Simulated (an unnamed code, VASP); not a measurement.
Sn in VASP and in the unnamed code

```xyz
2
Lattice="-2.9401 2.9401 1.5753 2.9401 -2.9401 1.5753 2.9401 2.9401 -1.5753" Properties=species:S:1:pos:R:3 pbc="T T T"
Sn    0.0000    2.9401    0.7877
Sn    0.0000    0.0000    0.0000
```

Change from the starting cell: strain +0.000 along x and y, -0.015 along z, atoms carried along.

Alike in both runs: task single point; functional PBEsol; k mesh 16 × 16 × 16; occupations gaussian, width 0.15 eV; no spin polarisation.

|  | VASP | unnamed code |
| --- | --- | --- |
| version | VASP 6.6.1 | unnamed code |
| potentials or method | VASP PAW PBE potentials, release 64 (Sn_d) | scalar-relativistic, plane waves, PAW |
| plane-wave cutoff (eV) | 520 | 420 |
| valence electrons in the cell | 28 | 28 |

|  | VASP | unnamed code | unnamed code less VASP |
| --- | --- | --- | --- |
| gap on the k mesh at the Fermi level (eV) | none | none | - |
| pressure (GPa) | -0.8 | -0.7 | +0.05 |
| traceless stress, the component that is largest in VASP (GPa) | 0.35 | 0.35 | +0.005 |

VASP's potentials were made for PBE, not for PBEsol. A gap of «none» marks a metal or a gap that the smearing closes.

Time and hardware:

- unnamed code: 21 s of wall time on 1 thread of an Intel Xeon Platinum 8259CL (Skylake/Cascade Lake), started by `dft run input.yaml --threads 1 --pin off --max-ram 2560MiB --backend cpu --events-out ev --progress --plain --runs-dir out`.

Each time is that of a single run on a shared host, so it is rough. A time includes anything else that the run computed. The unnamed code was a development build.
